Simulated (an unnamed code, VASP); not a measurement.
**Two plane-wave programs on Al15CuN16**

```xyz
32
Lattice="6.2595 0.0000 0.0000 -3.1298 5.4209 0.0000 0.0000 0.0000 10.0348" Properties=species:S:1:pos:R:3 pbc="T T T"
Al    1.5714    0.9034    2.5083
Al    1.5729    0.9070    7.5247
Al   -0.0010    1.8150   10.0385
Al    0.0188    3.6167    2.5181
Al   -1.5718    4.5186    5.0369
Al    0.0051    3.6406    7.5313
Al   -1.5629    4.5193   10.0405
Al    4.7044    0.8912    2.5207
Al    3.1329    1.8182    5.0347
Al    4.6840    0.9016    7.5276
Al    3.1303    1.8120   10.0417
Al    3.1425    3.6115    2.5177
Al    1.5798    4.5149    5.0382
Al    3.1341    3.6189    7.5408
Al    1.5724    4.5198   10.0386
Cu   -0.0483    1.8400    5.0058
N     1.5988    0.8885    4.4052
N     0.0164    1.8011    1.9110
N     1.5520    0.9135    9.4363
N     0.0035    1.8202    6.9942
N     0.0139    3.7166    4.4152
N    -1.5429    4.5092    1.9075
N    -0.0071    3.6294    9.4377
N    -1.5554    4.5199    6.9361
N     4.6187    0.8429    4.4119
N     3.1528    1.7998    1.9093
N     4.6834    0.9149    9.4378
N     3.1403    1.8092    6.9354
N     3.1299    3.6183    4.4210
N     1.5937    4.5039    1.8986
N     3.1242    3.6218    9.4399
N     1.5845    4.5161    6.9427
```

Alike in both runs: task single point; functional PBE; k mesh 1 × 1 × 1; occupations fermi-dirac, width 0.01 eV; no spin polarisation.

|  | VASP | unnamed code |
| --- | --- | --- |
| version | VASP 6.6.1 | unnamed code |
| potentials or method | VASP PAW PBE potentials, release 64 (Al, Cu, N) | plane-wave PAW DFT |
| plane-wave cutoff (eV) | 520 | 420 |
| valence electrons in the cell | 136 | 144 |

```tsv
	VASP	unnamed code	unnamed code less VASP
rms of the force components (eV/Å)	0.342	0.339	-0.0033
```

VASP's potentials hold 136 valence electrons a cell and the unnamed code's 144, so a difference there can come from the potentials and not from the codes.

The k mesh is coarse, so the values compare programs but aren't converged.

Time and hardware:

|  | VASP | unnamed code |
| --- | --- | --- |
| wall time | not given | 1.6 s |
| run on | 1 core | 8 threads |
| processor | Intel Xeon 8481C | Arm Neoverse V2 |
| launch command | `mpirun -np 1 vasp_gam > vasp.out` | `dft run input.yaml --threads 8 --pin off --max-ram 18841MiB --backend cpu --events-out ev --progress --plain --runs-dir out` |

Each run was timed once on a host shared with other jobs, which can slow it. A time includes anything else that the run computed. The unnamed code was a development build. These times show the scale of the cost.
